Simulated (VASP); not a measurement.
Input of a VASP 6.6.1 run:

The input POSCAR:

```
K8Zn9F24
1.0
    8.1038289896      0.0000000000      0.0000000000
    0.0000000000      8.1038289896      0.0000000000
    0.0000000000      0.0000000000      8.1038289896
K Zn F
8 9 24
Direct
    0.0008806883     -0.0091429290     -0.0154135866
    0.0046648246     -0.0178725679      0.4974848682
    0.0154771532      0.5191829870     -0.0222813364
    0.0081332857      0.4933178532      0.5691353248
    0.5059335216     -0.0433550631      0.0078539256
    0.5101083253     -0.0283489363      0.4938861917
    0.5002119119      0.4963175465     -0.0216924214
    0.4958154588      0.4918990984      0.4817192529
    0.2647857920      0.2269645408      0.2300664908
    0.2623581147      0.2364595331      0.7453708863
    0.2483489506      0.7340877746      0.2469045485
    0.2584485072      0.7435354937      0.7439190188
    0.7218124534      0.2237627774      0.2221717108
    0.7506700137      0.2372239447      0.7429917773
    0.7699103995      0.7147057382      0.2495780712
    0.7538562000      0.7393849159      0.7470279559
   -0.0077869933      0.2904702719      0.2578028524
   -0.0287396479      0.5301559260      0.2817352362
    0.2837334330     -0.0213741276      0.2591820204
    0.3140121608      0.2167630266     -0.0200434645
    0.0055879964      0.2474018952      0.7959729792
    0.2547105935     -0.0128002276      0.7292754901
    0.2127336854      0.2536974106      0.5123117122
    0.0117699183      0.8132778420      0.2315699773
    0.2888955470      0.4978263755      0.2141784600
    0.2537217868      0.7529189930     -0.0109455691
    0.0057546715      0.7503635903      0.7525790167
    0.2601431682      0.4936745850      0.7629901925
    0.2432128170      0.7212557298      0.5000319758
    0.4954577888      0.2220122888      0.2960721503
    0.7303773469     -0.0309373113      0.2527797284
    0.6857952497      0.2162208911     -0.0254476877
    0.5064974377      0.2432015401      0.6906148648
    0.7577473850     -0.0152307570      0.7358899265
    0.8046954061      0.2479895477      0.5098796422
    0.5029985652      0.7428507389      0.2582412456
    0.6784675915      0.4846616961      0.2223738483
    0.7605821132      0.7399359459     -0.0052040356
    0.5063422266      0.7404488589      0.7416002493
    0.7541697809      0.4913402113      0.7641135027
    0.7640294929      0.7223090695      0.5011688078
```

File INCAR.step1:

```
  ALGO = Normal
  EDIFF = 1E-4
  ENCUT = 520
  GGA = PE
  ISMEAR = -1
  ISPIN = 2
  LASPH = True
  LCHARG = False
  LREAL = Auto
  LWAVE = True
  MAGMOM = 0 0 0 0 0 0 0 0 0.06 0 0 0 0.07 0 0 0 0.04 0.01 0.02 0.02 0 0 0.02 0 0.03 0 0 0 0 0.01 0.03 0.02 0 0 0.02 0 0.04 0 0 0 0
  NBANDS = 204
  NCORE = 4
  NELECT = 349.0
  NELM = 150
  NUPDOWN = 1.0
  PREC = Accurate
  SIGMA = 0.01
```

Contents of INCAR.step2:

```
  ALGO = Normal
  EDIFF = 1E-8
  ENCUT = 520
  ISIF = 2
  ISMEAR = -1
  ISPIN = 2
  ISTART = 1
  LASPH = True
  LCHARG = False
  LEFG = True
  LMIXTAU = True
  LORBIT = 11
  LREAL = Auto
  LWAVE = False
  MAGMOM = 0 0 0 0 0 0 0 0 0.06 0 0 0 0.07 0 0 0 0.04 0.01 0.02 0.02 0 0 0.02 0 0.03 0 0 0 0 0.01 0.03 0.02 0 0 0.02 0 0.04 0 0 0 0
  METAGGA = R2SCAN
  NBANDS = 204
  NCORE = 4
  NELECT = 349.0
  NELM = 150
  NUPDOWN = 1.0
  PREC = Accurate
  SIGMA = 0.01
```

Contents of KPOINTS:

```
Automatic mesh
0
Gamma
  1 1 1
  0.25 0.25 0.25
```

Potentials or basis: VASP PAW PBE potentials, release 64 (K_sv, Zn, F).

Command:

```sh
$ cat potpaw_PBE.64/K_sv/POTCAR potpaw_PBE.64/Zn/POTCAR potpaw_PBE.64/F/POTCAR > POTCAR
$ cp INCAR.step1 INCAR
$ mpirun -np 4 vasp_std > vasp.out
$ cp INCAR.step2 INCAR
$ mpirun -np 4 vasp_std > vasp.out
```

(1) Estimate the largest force.

## Answers

(1) 0.105 eV/Å.

Caveat: the k points lie up to 0.39 Å⁻¹ apart; the cell carries a net charge on a neutralising background, which shifts energy and pressure; without QUAD_EFG the Cq values of the log hold for a quadrupole moment of 1 mb, not for the nuclei; the PAW data sets were made with another functional, which shifts forces and pressure a little; the total moment is fixed, so each spin has its own Fermi level and the state may be an excited one.

The VASP run behind this (41 atoms in its input) needed 15 min of wall time on 4 MPI ranks of Intel Xeon Platinum 8488C (Sapphire Rapids). The host was shared with other jobs, which can slow a run.
